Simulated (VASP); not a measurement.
A run of VASP 6.6.1 is set up as follows.

INCAR

```
PREC = Accurate
ENCUT = 500
EDIFF = 1E-7
ISMEAR = 0
SIGMA = 0.2
LREAL = False
LASPH = True
NELM = 120
ALGO = Normal
ISIF = 3
LWAVE = False
LCHARG = False
GGA = PE
IBRION = 2
NSW = 36
EDIFFG = -0.08
GGA_COMPAT = False
NELMIN = 4
```

The input KPOINTS:

```
Automatic mesh
0
Gamma
  4 4 3
```

Contents of POSCAR:

```
NbAl4Ga2
1.0
    4.9859926600      0.0000000000      0.0000000000
   -2.4929963300      4.3179963000      0.0000000000
    0.0000000000      0.0000000000      5.3196833500
Al Nb Ga
4 1 2
Direct
    0.6835153200      0.0000000000      0.0000000000
    0.0000000000      0.6835153200      0.0000000000
    0.3164846800      0.3164846800      0.0000000000
    0.0000000000      0.0000000000      0.0000000000
    0.0000000000      0.0000000000      0.5000000000
    0.3333333300      0.6666666700      0.0000000000
    0.6666666700      0.3333333300      0.0000000000
```

Potentials or basis: VASP PAW PBE potentials, release 64 (Al, Nb_sv, Ga_d).

Command:

```console
$ cat potpaw_PBE.64/Al/POTCAR potpaw_PBE.64/Nb_sv/POTCAR potpaw_PBE.64/Ga_d/POTCAR > POTCAR
$ mpirun -np 1 vasp_std > vasp.out
```

**Question.** Estimate the relaxed cell.

**Answer.** a = 7.362 Å, b = 7.362 Å, c = 4.773 Å, α = 90.00°, β = 90.00°, γ = 120.00°.

**Question.** What does it give for the relaxed volume?

**Answer.** 32.00 Å³/atom.

**Question.** Predict the space group after relaxing (to 0.1 Å).

**Answer.** P-62m (No. 189).

Stress tensor (GPa, compression positive):
```
 0.37  0.00  0.00
 0.00  0.37  0.00
 0.00  0.00 -0.16
```

Caveat: the k points lie up to 0.44 Å⁻¹ apart in the final cell, too coarse for converged energies and pressures of a metal; the volume moved by over 15 % at a fixed basis, so the end points are rough.

Run time: the PBE cell relaxation behind this (7 atoms in its input) took 12 min (wall time) on one MPI rank of Intel Xeon 8481C. The host was shared, so the time is rough.
